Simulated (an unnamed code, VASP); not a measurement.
**Two plane-wave programs on Ba2PtBrO2**

Contents of INCAR:

```
SYSTEM = Ba2PtBrO2
ALGO     = Normal         ! electronic algorithm
EDIFF    = 1E-7           ! SCF threshold, eV
ENCUT    = 520            ! plane-wave cutoff, eV
GGA      = PE             ! functional
ISIF     = 2              ! what is computed and relaxed
ISMEAR   = -1             ! smearing method
LASPH    = .TRUE.         ! aspherical terms in the spheres
LCHARG   = .FALSE.        ! write CHGCAR
LREAL    = .FALSE.        ! projectors in reciprocal space
LWAVE    = .FALSE.        ! write WAVECAR
NBANDS   = 34             ! bands
NELM     = 60             ! most SCF steps
PREC     = Accurate       ! precision mode
SIGMA    = 0.1            ! smearing width, eV
```

Contents of KPOINTS:

```
k-points
0
G
  9 9 9
  0 0 0
```

File POSCAR:

```
Ba2PtBrO2
1.0
    4.3282510000      0.0000000000      0.0000000000
   -2.1641260000      3.7483810000      0.0000000000
   -2.1641260000      1.2494600000      9.9138890000
Ba Pt Br O
2 1 1 2
Direct
    0.7475000000      0.2525000000      0.2425000000
    0.2525000000      0.7475000000      0.7575000000
    0.5000000000      0.5000000000      0.5000000000
    0.0000000000      0.0000000000      0.0000000000
    0.4390000000      0.5610000000      0.3170000000
    0.5610000000      0.4390000000      0.6830000000
```

Input for the unnamed code:

```yaml
crystal:
  lattice:
    - [4.328251, 0.0, 0.0]
    - [-2.164126, 3.748381, 0.0]
    - [-2.164126, 1.24946, 9.913889]
  atoms:
    - { symbol: Ba, position: [0.7475, 0.2525, 0.2425] }
    - { symbol: Ba, position: [0.2525, 0.7475, 0.7575] }
    - { symbol: Pt, position: [0.5, 0.5, 0.5] }
    - { symbol: Br, position: [0.0, 0.0, 0.0] }
    - { symbol: O, position: [0.439, 0.561, 0.317] }
    - { symbol: O, position: [0.561, 0.439, 0.683] }
  symmetry: { tolerance: 0.0003 }
kpoints:
  mp_grid: { grid: [9, 9, 9], shift: [0, 0, 0] }
  band_path:
    path:
      - [0.0, 0.0, 0.0]
      - [0.0, 0.0, 0.5]
      - [0.64548818, -0.32274409, 0.17725591]
      - [0.67725591, -0.35451182, -0.17725591]
      - [0.5, 0.0, 0.0]
      - [0.0, 0.0, 0.0]
      - [0.67725591, -0.33862795, -0.33862795]
      - [0.66137205, -0.33862795, 0.0]
      - [0.5, -0.5, 0.0]
      - [0.0, 0.0, 0.0]
    npoints: 6
magnetization:
  spin_polarized: false
scf:
  occupations: { method: fermi_dirac }
  lower_state_search: "off"
  max_iter: 200
hamiltonian:
  pseudopotentials: { kind: paw }
  xc: pbe
basis:
  ecutwfc: 420
  fft_grid_basis: typed
output:
  forces: true
  stress: true
  eigenvalues: true
  bader: true
  populations: true
  elf: true
  write_potential: true
  volumetric_format: npy
  dos:
    e_range: [-12, 8]
    de: 0.05
    projected: { site_lists: { Ba: [Ba], Br: [Br], O: [O], Pt: [Pt] } }
checkpoint:
  read: saved_state
```

Alike in both runs: task single point; functional PBE; k mesh 9 × 9 × 9; no spin polarisation.

|  | VASP | unnamed code |
| --- | --- | --- |
| version | VASP 6.6.1 | unnamed code |
| potentials or method | VASP PAW PBE potentials, release 64 (Ba_sv, Pt, Br, O) | PAW plane waves |
| plane-wave cutoff (eV) | 520 | 420 |
| occupations | fermi-dirac, width 0.1 eV | fermi-dirac |
| valence electrons in the cell | 49 | 57 |

|  | VASP | unnamed code | unnamed code less VASP |
| --- | --- | --- | --- |
| pressure (GPa) | 5.7 | 4.8 | -0.90 |
| traceless stress, the component that is largest in VASP (GPa) | 8.01 | 8.12 | +0.115 |
| rms of the force components (eV/Å) | 1.466 | 1.467 | +0.0007 |

Atom by atom the forces differ by 0.029 eV/Å (rms over components). VASP's potentials hold 49 valence electrons a cell and the unnamed code's 57, so a difference there can come from the potentials and not from the codes. The unnamed code's warnings: structure snapped to symmetry.

Neither program's run includes spin-orbit coupling.
